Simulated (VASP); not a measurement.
Crystal: Pt.

```
CELL_PARAMETERS angstrom
0.00000 1.96000 1.96000
1.96000 0.00000 1.96000
1.96000 1.96000 0.00000
ATOMIC_POSITIONS crystal
Pt 0.00000 0.00000 0.00000
```

```yaml
Program: VASP 6.6.1
Task: relaxation of cell and atoms
Functional: LDA
Potentials_or_basis: VASP PAW LDA potentials, release 64 (Pt)
Cutoff: 500 eV
k_mesh: 18 × 18 × 18
Occupations: gaussian, width 0.1 eV
Spin: no spin polarisation
```

At the start: pressure -5.2 GPa; volume 15.06 Å³/atom.

Question: Where does the relaxation end?

Answer: Over 4 steps the energy falls by 4.3 meV/atom and the volume is 14.80 Å³/atom (-1.8 %); space group Fm-3m (No. 225, to 0.1 Å) before and after.

The path:
```csv
step,energy change (eV),largest force (eV/Å),pressure (GPa),volume (Å³)
1,0.0000,0.0000,-5.16,15.06
2,0.0384,0.0000,18.87,14.03
3,-0.0043,0.0000,-0.12,14.80
4,-0.0043,0.0000,-0.01,14.80
```

Final structure:
```
CELL_PARAMETERS angstrom
0.00000 1.94850 1.94850
1.94850 0.00000 1.94850
1.94850 1.94850 0.00000
ATOMIC_POSITIONS crystal
Pt 0.00000 0.00000 0.00000
```

Time and hardware: the LDA cell relaxation behind this took 57 s on one MPI rank of Intel Xeon (Emerald Rapids). The command was `mpirun -np 1 vasp_std > vasp.out`. The host was shared, so the time is rough.
